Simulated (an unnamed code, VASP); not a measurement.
# ZnSe2 in VASP and in the unnamed code

File POSCAR:

```
ZnSe2
1.0
    6.1541538856      0.0000000000      0.0000000000
    0.0000000000      6.1541538856      0.0000000000
    0.0000000000      0.0000000000      6.1541538856
Zn Se
4 8
Direct
    0.5000000000      0.5000000000      0.0000000000
    0.5000000000      0.0000000000      0.5000000000
    0.0000000000      0.5000000000      0.5000000000
    0.0000000000      0.0000000000      0.0000000000
    0.1085230000      0.8914770000      0.3914770000
    0.8914770000      0.3914770000      0.1085230000
    0.3914770000      0.1085230000      0.8914770000
    0.6085230000      0.6085230000      0.6085230000
    0.8914770000      0.1085230000      0.6085230000
    0.1085230000      0.6085230000      0.8914770000
    0.6085230000      0.8914770000      0.1085230000
    0.3914770000      0.3914770000      0.3914770000
```

The input INCAR.step1:

```
ALGO = Normal ; EDIFF = 1E-4
ENCUT = 520 ; GGA = PE
ISMEAR = 0 ; LASPH = T
LCHARG = F ; LREAL = F
LWAVE = T ; NBANDS = 60
NELM = 100 ; PREC = Accurate
SIGMA = 0.05
```

INCAR.step2

```
ALGO = Normal ; EDIFF = 1E-6
ENCUT = 520 ; ISIF = 2
ISMEAR = 0 ; ISTART = 1
LASPH = T ; LCHARG = T
LELF = T ; LMIXTAU = T
LREAL = F ; LVHAR = T
LWAVE = F ; METAGGA = R2SCAN
NBANDS = 60 ; NELM = 100
PREC = Accurate ; SIGMA = 0.05
```

File KPOINTS:

```
k-points
0
Gamma
  4 4 4
```

Input for the unnamed code:

```yaml
crystal:
  lattice:
    - [6.1541538856, 0.0, 0.0]
    - [0.0, 6.1541538856, 0.0]
    - [0.0, 0.0, 6.1541538856]
  atoms:
    - { symbol: Zn, position: [0.5, 0.5, 0.0] }
    - { symbol: Zn, position: [0.5, 0.0, 0.5] }
    - { symbol: Zn, position: [0.0, 0.5, 0.5] }
    - { symbol: Zn, position: [0.0, 0.0, 0.0] }
    - { symbol: Se, position: [0.108523, 0.891477, 0.391477] }
    - { symbol: Se, position: [0.891477, 0.391477, 0.108523] }
    - { symbol: Se, position: [0.391477, 0.108523, 0.891477] }
    - { symbol: Se, position: [0.608523, 0.608523, 0.608523] }
    - { symbol: Se, position: [0.891477, 0.108523, 0.608523] }
    - { symbol: Se, position: [0.108523, 0.608523, 0.891477] }
    - { symbol: Se, position: [0.608523, 0.891477, 0.108523] }
    - { symbol: Se, position: [0.391477, 0.391477, 0.391477] }
basis:
  ecutwfc: 500
  fft_grid_basis: typed
kpoints:
  mp_grid: { grid: [4, 4, 4] }
hamiltonian:
  xc: r2scan
  pseudopotentials: { kind: paw }
scf:
  occupations: { method: gaussian, width: 0.05 }
output:
  forces: true
  stress: true
  eigenvalues: true
  bader: true
  write_density: true
  volumetric_format: npy
  elf: true
```

Alike in both runs: task single point; functional r2SCAN; k mesh 4 × 4 × 4; occupations gaussian, width 0.05 eV; no spin polarisation.

```csv
,VASP,unnamed code
version,VASP 6.6.1,unnamed code
potentials or method,"VASP PAW PBE potentials, release 64 (Zn, Se)","scalar-relativistic, plane waves, PAW"
plane-wave cutoff (eV),520,500
valence electrons in the cell,96,176
```

|  | VASP | unnamed code | unnamed code less VASP |
| --- | --- | --- | --- |
| gap on the k mesh at the Fermi level (eV) | 1.21 | 1.21 | +0.003 |
| pressure (GPa) | 6.4 | 6.3 | -0.06 |
| rms of the force components (eV/Å) | 0.181 | 0.182 | +0.0008 |

VASP's potentials were made for PBE, not for r2SCAN. Atom by atom the forces differ by 0.001 eV/Å (rms over components). With one functional, cell and mesh, what is left measures potentials, basis and numerics. VASP's potentials hold 96 valence electrons a cell and the unnamed code's 176, so a difference there can come from the potentials and not from the codes.

Cost of the runs:

|  | VASP | unnamed code |
| --- | --- | --- |
| wall time | not given | 58 s |
| run on | 1 core | 2 threads |
| processor | Intel Xeon Platinum 8488C (Sapphire Rapids) | Intel Xeon 6975P-C (Granite Rapids) |
| launch command | `mpirun -np 1 vasp_std > vasp.out` | `dft run input.yaml --threads 2 --pin off --max-ram 4096MiB --backend cpu --events-out ev --progress --plain --runs-dir out` |

Each run was timed once on a host shared with other jobs, which can slow it. A time includes anything else that the run computed. The unnamed code was a development build.
